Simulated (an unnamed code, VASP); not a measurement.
# One calculation of Si3F, two programs

The input INCAR:

```
PREC = Accurate
ENCUT = 520
EDIFF = 1E-7
ISMEAR = 0
SIGMA = 0.1
LREAL = F
LASPH = T
NELM = 80
ALGO = Normal
ISIF = 2
LWAVE = F
LCHARG = F
GGA = PE
NBANDS = 18
```

Contents of KPOINTS:

```
regular mesh
0
Gamma
  4 4 4
```

POSCAR

```
Si3F
1.0
    3.7874183100      0.0000000000      0.0000000000
    0.0000000000      3.7874183100      0.0000000000
    0.0000000000      0.0000000000      3.7484888300
Si F
3 1
Direct
    0.0000000000      0.5000000000      0.5000000000
    0.5000000000      0.0000000000      0.5000000000
    0.5000000000      0.5000000000      0.0000000000
    0.0000000000      0.0000000000      0.0000000000
```

Input for the unnamed code:

```yaml
crystal:
  lattice:
    - [3.78741831, 0.0, 0.0]
    - [0.0, 3.78741831, 0.0]
    - [0.0, 0.0, 3.74848883]
  atoms:
    - { symbol: Si, position: [0.0, 0.5, 0.5] }
    - { symbol: Si, position: [0.5, 0.0, 0.5] }
    - { symbol: Si, position: [0.5, 0.5, 0.0] }
    - { symbol: F, position: [0.0, 0.0, 0.0] }
basis:
  ecutwfc: 420
kpoints:
  mp_grid: { grid: [4, 4, 4] }
hamiltonian:
  xc: pbe
scf:
  occupations: { method: gaussian, width: 0.1 }
  lower_state_search: "off"
output:
  forces: true
  stress: true
  eigenvalues: true
```

Change from the starting cell: species swapped into the Cu3Pd type (P4/mmm, No. 123).

Alike in both runs: task single point; functional PBE; k mesh 4 × 4 × 4; occupations gaussian, width 0.1 eV; no spin polarisation.

```csv
,VASP,unnamed code
version,VASP 6.6.1,unnamed code
potentials or method,"VASP PAW PBE potentials, release 64 (Si, F)","scalar-relativistic, plane waves, PAW"
plane-wave cutoff (eV),520,420
valence electrons in the cell,19,19
```

|  | VASP | unnamed code | unnamed code less VASP |
| --- | --- | --- | --- |
| gap on the k mesh at the Fermi level (eV) | none | none | - |
| pressure (GPa) | 4.9 | 5.0 | +0.12 |
| traceless stress, the component that is largest in VASP (GPa) | 0.24 | 0.25 | +0.001 |

A gap of «none» marks a metal or a gap that the smearing closes. With one functional, cell and mesh, what is left measures potentials, basis and numerics.

The k mesh is coarse, so the values compare programs but aren't converged.

Run times:

|  | unnamed code | VASP |
| --- | --- | --- |
| wall time | 1 s | not given |
| run on | 1 thread | 1 core |
| processor | Arm Neoverse V1 | Intel Xeon 8259CL |
| launch command | `dft run input.yaml --threads 1 --pin off --max-ram 2560MiB --backend cpu --events-out ev --progress --plain --runs-dir out` | `mpirun -np 1 vasp_std > vasp.out` |

Each run was timed once on a shared host, so it is rough. A time includes anything else that the run computed. The unnamed code was a development build.
